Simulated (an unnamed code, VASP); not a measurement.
# Bi2Se3: VASP beside the unnamed code

```
Bi Se
1.0
     2.09221    1.20794    9.54533
    -2.09221    1.20794    9.54533
     0.00000   -2.41588    9.54533
Bi Se
2 3
Direct
  0.40080 0.40080 0.40080
  0.59920 0.59920 0.59920
  0.00000 0.00000 0.00000
  0.21170 0.21170 0.21170
  0.78830 0.78830 0.78830
```

Change from the starting cell: equal xx and yy strain of +1 %.

Alike in both runs: task single point; functional PBEsol; k mesh 6 × 6 × 6; occupations fermi-dirac, width 0.03 eV; no spin polarisation.

```csv
,VASP,unnamed code
version,VASP 6.6.1,unnamed code
potentials or method,"VASP PAW PBE potentials, release 64 (Bi_d, Se), cutoff 520 eV","all-electron LAPW, scalar-relativistic"
```

The unnamed code gave:

```
pressure (GPa)                                                : -1.5
traceless stress, the component that is largest in VASP (GPa) : 0.30
rms of the force components (eV/Å)                            : 0.044
```

Question: Which values does VASP return?

Answer: Pressure (GPa): -1.5; traceless stress, the component that is largest in VASP (GPa): 0.31; rms of the force components (eV/Å): 0.046.

VASP's potentials were made for PBE, not for PBEsol. Atom by atom the forces differ by 0.007 eV/Å (rms over components). The unnamed code ran all-electron here, and VASP with PAW potentials.

Spin-orbit coupling is off throughout.

Time and hardware:

|  | VASP | unnamed code |
| --- | --- | --- |
| wall time | not given | 69 s |
| run on | 1 core | 2 threads |
| processor | AMD EPYC 9R45 (Zen 5) | Arm Neoverse V2 |
| launch command | `mpirun -np 1 vasp_std > vasp.out` | `dft run input.yaml --threads 2 --pin off --max-ram 8192MiB --backend cpu --events-out ev --progress --plain --runs-dir out` |

Each time is that of a single run on a shared host, so it is rough. A time includes anything else that the run computed. The unnamed code was a development build. These times show the scale of the cost.
